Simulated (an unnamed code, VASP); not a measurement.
# Ge: VASP beside the unnamed code

File INCAR:

```
SYSTEM = Ge
PREC = Accurate
ENCUT = 520
EDIFF = 1E-6
ISMEAR = 0
SIGMA = 0.1
LREAL = .FALSE.
LASPH = .TRUE.
NELM = 60
ALGO = Normal
ISIF = 2
LWAVE = .FALSE.
LCHARG = .FALSE.
LDIPOL = .TRUE.
IDIPOL = 3
DIPOL = 0.5 0.5 0.500
GGA = CA
NBANDS = 21
```

KPOINTS

```
regular mesh
0
G
  12 12 1
  0 0 0
```

Contents of POSCAR:

```
Ge
1.0
    3.8950000000      0.0000000000      0.0000000000
   -1.9475000000      3.3731689477      0.0000000000
    0.0000000000      0.0000000000     28.0000000000
Ge
2
Direct
    0.3333333333      0.6666666667      0.5153035714
    0.6666666667      0.3333333333      0.4846964286
```

Input for the unnamed code:

```yaml
crystal:
  lattice:
    - [3.895, 0.0, 0.0]
    - [-1.9475, 3.3731689477, 0.0]
    - [0.0, 0.0, 28.0]
  atoms:
    - { symbol: Ge, position: [0.3333333333, 0.6666666667, 0.5153035714] }
    - { symbol: Ge, position: [0.6666666667, 0.3333333333, 0.4846964286] }
  periodic: [true, true, false]
basis:
  ecutwfc: 420
kpoints:
  mp_grid: { grid: [12, 12, 1] }
hamiltonian:
  xc: lda
  pseudopotentials: { kind: paw, paw: { folder: soft_1 } }
scf:
  occupations: { method: gaussian, width: 0.1 }
output:
  forces: true
  stress: true
  eigenvalues: true
```

Alike in both runs: task single point; functional LDA; k mesh 12 × 12 × 1; occupations gaussian, width 0.1 eV; no spin polarisation.

|  | VASP | unnamed code |
| --- | --- | --- |
| version | VASP 6.6.1 | unnamed code |
| potentials or method | VASP PAW LDA potentials, release 64 (Ge_d), cutoff 520 eV | scalar-relativistic, plane waves, PAW |
| valence electrons in the cell | 28 | 28 |

|  | VASP | unnamed code | unnamed code less VASP |
| --- | --- | --- | --- |
| gap on the k mesh at the Fermi level (eV) | none | none | - |
| rms of the force components (eV/Å) | 0.466 | 0.476 | +0.0102 |

LDA's correlation is that of Perdew and Zunger in VASP and of Perdew and Wang (1992) in the unnamed code. Atom by atom the forces differ by 0.010 eV/Å (rms over components). A gap of «none» marks a metal or a gap that the smearing closes.

How long it took:

- unnamed code: 5.8 s of wall time on 1 thread of an Arm Neoverse V2, started by `dft run input.yaml --threads 1 --pin off --max-ram 3072MiB --backend cpu --events-out ev --progress --plain --runs-dir out`.

Each time is that of a single run on a shared host, so it is rough. A time includes anything else that the run computed. The unnamed code was a development build.
